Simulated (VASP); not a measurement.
# MnAg2O4 (P1) in VASP: single point with PBE+D3(BJ)

Aim: the single point of MnAg2O4 with PBE+D3(BJ).

Program: VASP 6.6.1. These are calculated values, not measurements. Logs are shortened: lines on timing, memory, paths and dates and some standing lists are left out, and cuts for length are marked.

### Step 1. The cell of the first run

The typed cell holds 28 atoms: a = 10.098 Å, b = 7.059 Å, c = 5.529 Å, α = 90.00°, β = 90.00°, γ = 90.00°.

### Step 2. Single point, PBE+D3(BJ), collinear spin, ferromagnetic start

The input, INCAR:

```
SYSTEM = MnAg2O4
PREC = Accurate
ENCUT = 520
EDIFF = 1E-6
ISMEAR = -1
SIGMA = 0.05
LREAL = Auto
LASPH = .True.
NELM = 150
ALGO = Normal
ISIF = 2
LWAVE = .False.
LCHARG = .True.
ISPIN = 2
MAGMOM = 3.5 3.5 3.5 3.5 0 0 0 0 0 0 0 0 0 0 0 0 0 0 0 0 0 0 0 0 0 0 0 0
LORBIT = 11
LMAXMIX = 4
GGA = PE
IVDW = 12
LELF = .True.
LVHAR = .True.
NBANDS = 142
```

The input, KPOINTS:

```
Automatic mesh
0
Gamma
  1 1 2
  0 0 0
```

The input, POSCAR:

```
MnAg2O4
1.0
   10.0979800000      0.0000000000      0.0000000000
    0.0000000000      7.0588900000      0.0000000000
    0.0000000000      0.0000000000      5.5287400000
Mn Ag O
4 8 16
Direct
    0.3164395255      0.2425168830     -0.0027130956
    0.1790457101      0.7536454032      0.5146380550
    0.8167772168      0.2446276964      0.4941994017
    0.6780068885      0.7549770573      0.9925227086
    0.6463470912      0.2408452320      0.0018629923
    0.8599739750      0.7523137490      0.4978349497
    0.1369580847      0.2390602488      0.4916671791
    0.3588737549      0.7607995025      1.0038815354
    0.5026648894      0.5004611207      0.5093565623
    0.0073579072      0.5064677308     -0.0124440650
   -0.0032085625      0.0085849192     -0.0043590402
    0.4994464239      0.0033858015      0.5220900241
    0.8585677532      0.2370769342      0.7708628006
    0.6450002872      0.7157074271      0.2858698365
    0.3707573198      0.2516684635      0.6977539186
    0.1370670174      0.7406405256      0.2130322641
    0.6389891840      0.2269478629      0.4618954771
    0.8454760259      0.7721752287      0.9423123533
    0.1585861727      0.2431402104      0.0444766800
    0.3504166180      0.7373680565      0.5402858517
    0.8574388145      0.4518415785      0.3137423717
    0.6338396392      0.5521123009      0.8591650177
    0.3637757254      0.0458712347      0.1631293930
    0.1393347977      0.9562126623      0.6751447889
    0.1476334871      0.5492506612      0.6689046691
    0.3421179285      0.4532582318      0.1430886603
    0.6500012874      0.9677158873      0.8432843650
    0.8377319028      0.0331780209      0.3150446576
```

Potentials or basis: VASP PAW PBE potentials, release 64 (Mn_pv, Ag, O).

The run is started by

```
cat potpaw_PBE.64/Mn_pv/POTCAR potpaw_PBE.64/Ag/POTCAR potpaw_PBE.64/O/POTCAR > POTCAR
mpirun -np 1 vasp_std > vasp.out
```

OUTCAR:

```text
SYSTEM = MnAg2O4
   PREC = Accurate
   ENCUT = 520
   EDIFF = 1E-6
   ISMEAR = -1
   LREAL = Auto
   LASPH = .True.
   NELM = 150
   ISIF = 2
   ISPIN = 2
   LORBIT = 11
   GGA = PE
   IVDW = 12
 IVDW          = 12

 ion  position               nearest neighbor table
   1  0.316  0.243  0.997-  19 1.62  26 1.71  23 1.73  15 1.75   7 3.28   5 3.33   7 3.33
   2  0.179  0.754  0.515-  25 1.71  16 1.72  24 1.73  20 1.74   6 3.22   8 3.26   8 3.36
   3  0.817  0.245  0.494-  13 1.59  28 1.80  17 1.81  21 1.82   5 3.22   7 3.23   5 3.29
   4  0.678  0.755  0.993-  22 1.67  14 1.68  18 1.72  27 1.74   8 3.22   6 3.29   6 3.34
   5  0.646  0.241  0.002-  27 2.12  22 2.34  13 2.49  17 2.55   3 3.22   3 3.29   1 3.33  12 3.47
                             9 3.59
   6  0.860  0.752  0.498-  28 2.24  21 2.35  18 2.47  14 2.48   2 3.22   4 3.29   4 3.34  10 3.54
                            11 3.57  11 3.59
   7  0.137  0.239  0.492-  24 2.24  25 2.40  19 2.48  15 2.62   3 3.23   1 3.28   1 3.33  11 3.49
                            11 3.52  10 3.58
   8  0.359  0.761  0.004-  23 2.20  26 2.31  16 2.52  20 2.57   4 3.22   2 3.26   2 3.36  12 3.47
                             9 3.60
   9  0.503  0.500  0.509-  20 2.28  22 2.37  17 2.39  14 2.43  15 2.44  26 2.62  12 3.51  12 3.55
                             5 3.59   8 3.60
  10  0.007  0.506  0.988-  25 2.28  21 2.39  19 2.43  16 2.45  18 2.50  13 2.70  11 3.52   6 3.54
                            11 3.55   7 3.58
  11  0.997  0.009  0.996-  18 2.28  24 2.31  19 2.34  28 2.39  13 2.47  16 2.65   7 3.49  10 3.52
                             7 3.52  10 3.55   6 3.57   6 3.59
  12  0.499  0.003  0.522-  17 2.14  27 2.35  15 2.39  20 2.41  23 2.43   8 3.47   5 3.47   9 3.51
                             9 3.55
  13  0.859  0.237  0.771-   3 1.59  11 2.47   5 2.49  10 2.70
  14  0.645  0.716  0.286-   4 1.68   9 2.43   6 2.48
  15  0.371  0.252  0.698-   1 1.75  12 2.39   9 2.44   7 2.62
  16  0.137  0.741  0.213-   2 1.72  10 2.45   8 2.52  11 2.65
  17  0.639  0.227  0.462-   3 1.81  12 2.14   9 2.39   5 2.55
  18  0.845  0.772  0.942-   4 1.72  11 2.28   6 2.47  10 2.50
  19  0.159  0.243  0.044-   1 1.62  11 2.34  10 2.43   7 2.48
  20  0.350  0.737  0.540-   2 1.74   9 2.28  12 2.41   8 2.57
  21  0.857  0.452  0.314-   3 1.82   6 2.35  10 2.39
  22  0.634  0.552  0.859-   4 1.67   5 2.34   9 2.37
  23  0.364  0.046  0.163-   1 1.73   8 2.20  12 2.43
  24  0.139  0.956  0.675-   2 1.73   7 2.24  11 2.31
  25  0.148  0.549  0.669-   2 1.71  10 2.28   7 2.40
  26  0.342  0.453  0.143-   1 1.71   8 2.31   9 2.62
  27  0.650  0.968  0.843-   4 1.74   5 2.12  12 2.35
  28  0.838  0.033  0.315-   3 1.80   6 2.24  11 2.39

  LATTYP: Found a simple orthorhombic cell.
 ALAT       =     5.5287400000
 B/A-ratio  =     1.2767628791
 C/A-ratio  =     1.8264523201

  Lattice vectors:

 A1 = (   0.0000000000,   0.0000000000,  -5.5287400000)
 A2 = (   0.0000000000,   7.0588900000,   0.0000000000)
 A3 = (  10.0979800000,   0.0000000000,   0.0000000000)

Analysis of symmetry for initial positions (statically):
=====================================================================
 Subroutine PRICEL returns:
 Original cell was already a primitive cell.

 Routine SETGRP: Setting up the symmetry group for a
 simple orthorhombic supercell.

 Subroutine GETGRP returns: Found  1 space group operations
 (whereof  1 operations were pure point group operations)
 out of a pool of  8 trial point group operations.

The static configuration has the point symmetry C_1 .

Analysis of symmetry for dynamics (positions and initial velocities):
=====================================================================
 Subroutine PRICEL returns:
 Original cell was already a primitive cell.

 Routine SETGRP: Setting up the symmetry group for a
 simple orthorhombic supercell.

 Subroutine GETGRP returns: Found  1 space group operations
 (whereof  1 operations were pure point group operations)
 out of a pool of  8 trial point group operations.

The dynamic configuration has the point symmetry C_1 .

Analysis of structural, dynamic, and magnetic symmetry:
=====================================================================
 Subroutine PRICEL returns:
 Original cell was already a primitive cell.

 Routine SETGRP: Setting up the symmetry group for a
 simple orthorhombic supercell.

 Subroutine GETGRP returns: Found  1 space group operations
 (whereof  1 operations were pure point group operations)
 out of a pool of  8 trial point group operations.

The overall configuration has the point symmetry C_1 .

[... 119 lines left out ...]
   ISTART =      0    job   : 0-new  1-cont  2-samecut
   ICHARG =      2    charge: 1-file 2-atom 10-const
   ISPIN  =      2    spin polarized calculation?
   LNONCOLLINEAR =      F non collinear calculations
   LSORBIT =      F    spin-orbit coupling
   LASPH  =      T    aspherical Exc in radial PAW
   ENCUT  =  520.0 eV  38.22 Ry    6.18 a.u.  18.78 13.12 10.28*2*pi/ulx,y,z
   NELM   =    150;   NELMIN=  2; NELMDL= -5     # of ELM steps
   EDIFF  = 0.1E-05   stopping-criterion for ELM
   LREAL  =      T    real-space projection
   EDIFFG = 0.1E-04   stopping-criterion for IOM
   NSW    =      0    number of steps for IOM
   IBRION =     -1    ionic relax: 0-MD 1-quasi-New 2-CG
   NFREE  =      0    steps in history (QN), initial steepest desc. (CG)
   ISIF   =      2    stress and relaxation
   ISYM   =      2    0-nonsym 1-usesym 2-fastsym
   POTIM  = 0.5000    time-step for ionic-motion
   TEBEG  =    0.0;   TEEND  =   0.0 temperature during run
   PSTRESS=    0.0 pullay stress
   NELECT =     236.0000    total number of electrons
   NUPDOWN=      -1.0000    fix difference up-down
   EMIN   =  10.00;   EMAX   =-10.00  energy-range for DOS
   EFERMI =   0.00;   METHOD = LEGACY
   ISMEAR =    -1;   SIGMA  =   0.05  broadening in eV -4-tet -1-fermi 0-gaus
   EFERMI_NEDOS =   21; number of points for ismear=-14 and -15
   IALGO  =     38    algorithm
   IMIX   =      4    mixing-type and parameters
     AMIX     =   0.40;   BMIX     =  1.00
     AMIX_MAG =   1.60;   BMIX_MAG =  1.00
  volume/ion in A,a.u.               =      14.07        94.98
  Fermi-wavevector in a.u.,A,eV,Ry     =   1.379896  2.607626 25.907043  1.904114
  Thomas-Fermi vector in A             =   2.504824
   LORBIT       =     11    0 simple, 1 ext, 2 COOP (PROOUT), +10 PAW based schemes
   GGA     = PE    functional components
   LHFCALC =     F    Hartree Fock is set to
   AEXX    =    0.0000 exact exchange contribution
   IVDW    =    12    specifies the selected vdW correction
   LEPSILON=     F    determine dielectric tensor
   LRPA    =     F    only Hartree local field effects (RPA)
 spin polarized calculation
  energy-cutoff  :      520.00
  volume of cell :      394.09
 maximum number of plane-waves:     10615
 NGX is ok and might be reduce to    80
   NGX = 37   NGY = 27   NGZ = 21

 number of electron     236.0000000 magnetization      14.0000000

 number of electron     236.0000023 magnetization       4.0019055

 Free energy of the ion-electron system (eV)
  ---------------------------------------------------
  ext. energy  EPLUGINS =         0.00000000
  ---------------------------------------------------
  free energy    TOTEN  =      -157.29878667 eV

  energy without entropy =     -157.18603724  energy(sigma->0) =     -157.24241195

 E-fermi :   3.5404     XC(G=0): -10.4358

 val. band max:        3.5023505719   @ k =   0.0000   0.0000   0.5000
 cond. band min:       3.5783926442   @ k =   0.0000   0.0000   0.5000
 fundamental gap:      0.0760420723
 Fermi energy:         3.5403617739

 spin component 1

 k-point     1 :       0.0000    0.0000    0.0000
  band No.  band energies     occupation
      1     -47.0819      1.00000
      2     -47.0403      1.00000
      3     -46.9946      1.00000
      4     -46.9158      1.00000
      5     -46.8550      1.00000
      6     -46.8480      1.00000
[... 255 lines left out ...]
    129       4.9337      0.00000
    130       5.0171      0.00000
 Fermi energy:         3.5403617739

 spin component 2

 k-point     1 :       0.0000    0.0000    0.0000
  band No.  band energies     occupation
      1     -46.1942      1.00000
      2     -46.1829      1.00000
      3     -46.0349      1.00000
      4     -45.9516      1.00000
      5     -45.8597      1.00000
      6     -45.7168      1.00000
[... 255 lines left out ...]
    129       5.3488      0.00000
    130       5.4382      0.00000
 [bands above 130 left out]

------------------------ aborting loop because EDIFF is reached ----------------------------------------

 Edisp (eV)   -6.30546

 E8    (eV) :    -2.4842

  FORCE on cell =-STRESS in cart. coord.  units (eV):
  Direction    XX          YY          ZZ          XY          YZ          ZX
  --------------------------------------------------------------------------------------
  -------------------------------------------------------------------------------------
  Total      -8.03586   -21.95565   -16.61725    -0.85461     2.63094     3.05828
  in kB     -32.66976   -89.26059   -67.55736    -3.47441    10.69608    12.43341
  external pressure =      -63.16 kB  Pullay stress =        0.00 kB

 VOLUME and BASIS-vectors are now :
 -----------------------------------------------------------------------------
  energy-cutoff  :      520.00
  volume of cell :      394.09
      direct lattice vectors                 reciprocal lattice vectors
    10.097980000  0.000000000  0.000000000     0.099029707  0.000000000  0.000000000
     0.000000000  7.058890000  0.000000000     0.000000000  0.141665333  0.000000000
     0.000000000  0.000000000  5.528740000     0.000000000  0.000000000  0.180873038

 POSITION                                       TOTAL-FORCE (eV/Angst)
 -----------------------------------------------------------------------------------
      3.19540      1.71190      5.51374         1.909509      0.639725      0.100014
      1.80800      5.31990      2.84530         1.122970     -0.466123     -0.034129
      8.24780      1.72680      2.73230        -2.479653     -0.053876     -5.921360
      6.84650      5.32930      5.48740         1.791549      0.436664     -0.271757
      6.52680      1.70010      0.01030         0.173955      0.602685      0.577405
      8.68400      5.31050      2.75240        -0.168496     -0.242180     -0.202256
[... 20 lines left out ...]
      6.56370      6.83100      4.66230        -1.548208     -1.577909      0.523292
      8.45940      0.23420      1.74180         1.030159      1.525877      1.368712
 -----------------------------------------------------------------------------------
    total drift:                                0.000238      0.010888     -0.018338

  FREE ENERGIE OF THE ION-ELECTRON SYSTEM (eV)
  ---------------------------------------------------
  free  energy   TOTEN  =      -163.6042474678 eV

  energy  without entropy=     -163.4914980395  energy(sigma->0) =     -163.54787275

 total charge

# of ion       s       p       d       tot
------------------------------------------
    1        0.476   6.571   5.213  12.260
    2        0.447   6.523   5.149  12.120
    3        0.431   6.509   5.148  12.088
    4        0.470   6.570   5.196  12.236
    5        0.215   0.164   9.281   9.661
    6        0.207   0.158   9.286   9.650
[... 20 lines left out ...]
   27        1.586   3.337   0.000   4.923
   28        1.583   3.304   0.000   4.887
--------------------------------------------------
tot         28.873  80.735  94.826 204.433

 magnetization (x)

# of ion       s       p       d       tot
------------------------------------------
    1        0.005   0.002   0.834   0.841
    2        0.005   0.004   1.137   1.147
    3        0.008   0.006   1.286   1.300
    4        0.005   0.003   0.791   0.800
    5        0.006   0.001  -0.012  -0.006
    6        0.007   0.001  -0.018  -0.010
[... 20 lines left out ...]
   27       -0.000  -0.028   0.000  -0.028
   28        0.000   0.007   0.000   0.008
--------------------------------------------------
tot          0.103  -0.053   3.690   3.740
```

Run time: 32 min. Hardware: 1 thread of Intel Xeon 8259CL, shared host; peak memory 0.68 GiB.

What came out:

```yaml
Free_energy: -163.6042 eV
Pressure: -6.3 GPa
Largest_force: 6.420 eV/Å
Band_gap_on_the_k_mesh: 0.08 eV
Net_moment: 4.00 μB per cell
Site_moments: Mn +0.84, +1.15, +1.30, +0.80; Ag -0.01, +0.01, +0.00, -0.07, -0.04, -0.05, -0.10 (each value once); O +0.01, -0.01, -0.02, -0.04, +0.02, +0.04, -0.03 (each value once) μB
Valence_electrons_inside_the_program's_atomic_spheres: Mn 12.26, 12.12, 12.09, 12.24; Ag 9.66, 9.65, 9.64, 9.61, 9.62, 9.63 (each value once); O 4.97, 4.91, 4.90, 4.92, 4.87, 4.93, 4.89 (each value once)
Dispersion_energy_per_atom: -0.225 eV
```

Forces on the atoms (eV/Å):
```
Mn   1.910  0.640  0.100
Mn   1.123 -0.466 -0.034
Mn  -2.480 -0.054 -5.921
Mn   1.792  0.437 -0.272
Ag   0.174  0.603  0.577
Ag  -0.168 -0.242 -0.202
Ag   0.255  0.312  0.107
Ag  -0.374 -0.351 -0.046
Ag  -0.188 -0.340 -0.247
Ag  -0.221  0.090  0.324
Ag  -0.147 -0.170  0.323
Ag  -0.434 -0.677 -0.188
O    1.213  0.155  2.174
O   -0.385  0.890 -0.401
O   -0.450 -0.074  1.761
O   -0.049  0.331  1.436
O    1.288  1.470 -0.030
O    0.058 -1.062  0.050
O   -2.899 -0.453 -0.108
O   -0.034  0.900  0.118
O    0.201 -1.644  1.732
O   -0.405  0.118 -0.302
O    0.571  0.963 -0.765
O   -0.255 -0.790 -0.903
O   -0.939  0.207 -0.577
O    1.364 -0.741 -0.599
O   -1.548 -1.578  0.523
O    1.030  1.526  1.369
```

Stress tensor (GPa, compression positive):
```
-3.27 -0.35  1.24
-0.35 -8.93  1.07
 1.24  1.07 -6.76
```

Caveat: the k points lie up to 0.89 Å⁻¹ apart; an odd mesh through Γ misses points on the zone boundary, where band edges can lie; only a ferromagnetic start was run, and an antiferromagnetic order may lie lower in energy; forces of over 1 eV/Å act on the atoms, so gaps and moduli don't describe the material at rest.
